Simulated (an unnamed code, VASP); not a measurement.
# Ba4Ti4HO11: VASP beside the unnamed code

```
Ba Ti H O
1.0
    -4.01925    4.01925    4.01925
     4.01925   -4.01925    4.01925
     4.01925    4.01925   -4.01925
Ba Ti H O
4 4 1 11
Direct
  0.49745 0.49872 0.49872
  0.00000 0.00128 0.49872
  0.00000 0.49872 0.00128
  0.50255 0.00128 0.00128
  0.00000 0.51241 0.51241
  0.50000 0.00000 0.50000
  0.50000 0.50000 0.00000
  0.00000 0.98759 0.98759
  0.00000 0.25000 0.25000
  0.50000 0.75000 0.25000
  0.50000 0.25000 0.75000
  0.00000 0.75000 0.75000
  0.24674 0.00365 0.25039
  0.75326 0.49635 0.24961
  0.75326 0.00365 0.75691
  0.24674 0.49635 0.74309
  0.24674 0.25039 0.00365
  0.75326 0.75691 0.00365
  0.75326 0.24961 0.49635
  0.24674 0.74309 0.49635
```

Alike in both runs: functional PBE; k mesh 3 × 3 × 3; occupations gaussian, width 0.01 eV; collinear spin.

The unnamed code relaxed the structure, and its values are those at the end. VASP's run is a single point on that final structure, the one shown.

|  | VASP | unnamed code |
| --- | --- | --- |
| version | VASP 6.6.1 | unnamed code |
| potentials or method | VASP PAW PBE potentials, release 64 (Ba_sv, Ti_sv, H, O) | scalar-relativistic, plane waves, PAW |
| plane-wave cutoff (eV) | 520 | 420 |
| valence electrons in the cell | 155 | 155 |

```tsv
	VASP	unnamed code	unnamed code less VASP
gap on the k mesh at the Fermi level (eV)	none	none	-
rms of the force components (eV/Å)	0.014	0.003	-0.0104
net moment per atom (μB)	0.02	0.02	0.000
size of the moment on the site where the two differ most (μB)	0.08	0.06	-0.023
```

Site moments also hang on the region over which each program counts them. A gap of «none» marks a metal or a gap that the smearing closes.

The k mesh is coarse, so the values compare programs but aren't converged. Spin-orbit coupling is off throughout.

Cost of the runs:

- unnamed code: 62 s of wall time on 2 threads of an Intel Xeon 6975P-C (Granite Rapids), started by `dft run input.yaml --threads 2 --pin off --max-ram 5120MiB --backend cpu --events-out ev --progress --plain --runs-dir out`.

Each time is that of a single run on a host shared with other jobs, which can slow it. The unnamed code's time covers its whole relaxation, of 6 steps. The unnamed code was a development build.
